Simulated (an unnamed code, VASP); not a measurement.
## KCdCO3F: VASP beside the unnamed code

```xyz
7
Lattice="5.2372 -0.0038 0.1120 -2.6061 4.5360 -0.0865 -0.0986 0.0356 4.5165" Properties=species:S:1:pos:R:3 pbc="T T T"
K     0.0173   -0.0426    0.0217
Cd    2.5904    1.4859    2.3258
C    -0.0253    2.9975    2.2596
O     0.3413    1.7540    2.2750
O    -1.2854    3.3017    2.2304
O     0.8691    3.9364    2.2733
F     2.6449    1.4693    0.0678
```

Alike in both runs: functional PBE; k mesh 4 × 4 × 4; occupations gaussian, width 0.1 eV; no spin polarisation.

The unnamed code relaxed the structure, and its values are those at the end. VASP's run is a single point on that final structure, the one shown.

|  | VASP | unnamed code |
| --- | --- | --- |
| version | VASP 6.6.1 | unnamed code |
| potentials or method | VASP PAW PBE potentials, release 64 (K_sv, Cd, C, O, F) | scalar-relativistic, plane waves, PAW |
| plane-wave cutoff (eV) | 520 | 420 |
| valence electrons in the cell | 50 | 58 |

VASP gave:

```
gap on the k mesh at the Fermi level (eV) : 3.06
least direct gap on the mesh (eV)         : 3.75
pressure (GPa)                            : 0.8
rms of the force components (eV/Å)        : 0.085
```

Problem. What did the unnamed code give for the same quantities?

Solution. gap on the k mesh at the Fermi level (eV): 3.07; least direct gap on the mesh (eV): 3.76; pressure (GPa): 0.1; rms of the force components (eV/Å): 0.004.

With one functional, cell and mesh, what is left measures potentials, basis and numerics. VASP's potentials hold 50 valence electrons a cell and the unnamed code's 58, so a difference there can come from the potentials and not from the codes.

Cost of the runs:

- unnamed code: 87 s of wall time on 2 threads of an Arm Neoverse V1, started by `dft run input.yaml --threads 2 --pin off --max-ram 5120MiB --backend cpu --events-out ev --progress --plain --runs-dir out`.

Each time is that of a single run on a host shared with other jobs, which can slow it. The unnamed code's time covers its whole relaxation, of 11 steps. The unnamed code was a development build.
